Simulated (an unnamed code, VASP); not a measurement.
One calculation of AlN, two programs

The input INCAR:

```
PREC = Accurate ; ENCUT = 520
EDIFF = 1E-6 ; ISMEAR = 0
SIGMA = 0.02 ; LREAL = False
LASPH = True ; NELM = 120
ALGO = Normal ; ISIF = 2
LWAVE = False ; LCHARG = True
LDIPOL = True ; IDIPOL = 3
DIPOL = 0.5 0.5 0.500 ; GGA = PE
LELF = True ; LVHAR = True
LVACPOTAV = True ; NBANDS = 11
GGA_COMPAT = False ; NELMDL = -8
```

The input KPOINTS:

```
regular mesh
0
Gamma
  9 9 1
```

POSCAR

```
AlN
1.0
    3.1320000000      0.0000000000      0.0000000000
   -1.5660000000      2.7123915646      0.0000000000
    0.0000000000      0.0000000000     28.0000000000
Al N
1 1
Direct
    0.3333333333      0.6666666667      0.5000000000
    0.6666666667      0.3333333333      0.5000000000
```

Input for the unnamed code:

```yaml
crystal:
  lattice:
    - [3.132, 0.0, 0.0]
    - [-1.566, 2.7123915646, 0.0]
    - [0.0, 0.0, 28.0]
  atoms:
    - { symbol: Al, position: [0.3333333333, 0.6666666667, 0.5] }
    - { symbol: "N", position: [0.6666666667, 0.3333333333, 0.5] }
  periodic: [true, true, false]
basis:
  ecutwfc: 420
kpoints:
  mp_grid: { grid: [9, 9, 1] }
hamiltonian:
  xc: pbe
  pseudopotentials: { kind: paw, paw: { folder: soft_1 } }
scf:
  occupations: { method: gaussian, width: 0.02 }
output:
  forces: true
  stress: true
  eigenvalues: true
  write_density: true
  write_potential: true
  elf: true
  volumetric_format: npy
```

Alike in both runs: task single point; functional PBE; k mesh 9 × 9 × 1; occupations gaussian, width 0.02 eV; no spin polarisation.

```csv
,VASP,unnamed code
version,VASP 6.6.1,unnamed code
potentials or method,"VASP PAW PBE potentials, release 64 (Al, N), cutoff 520 eV","scalar-relativistic, plane waves, PAW"
valence electrons in the cell,8,8
```

|  | VASP | unnamed code | unnamed code less VASP |
| --- | --- | --- | --- |
| gap on the k mesh at the Fermi level (eV) | 2.89 | 2.89 | -0.002 |
| least direct gap on the mesh (eV) | 3.61 | 3.61 | -0.004 |

With one functional, cell and mesh, what is left measures potentials, basis and numerics. The unnamed code's warnings: xc potential rough in thin density.

How long it took:

|  | unnamed code | VASP |
| --- | --- | --- |
| wall time | 4.5 s | not given |
| run on | 1 thread | 1 core |
| processor | Arm Neoverse V2 | Intel Xeon Platinum 8375C (Ice Lake) |
| launch command | `dft run input.yaml --threads 1 --pin off --max-ram 3072MiB --backend cpu --events-out ev --progress --plain --runs-dir out` | `mpirun -np 1 vasp_std > vasp.out` |

Each run was timed once on a host shared with other jobs, which can slow it. A time includes anything else that the run computed. The unnamed code was a development build.
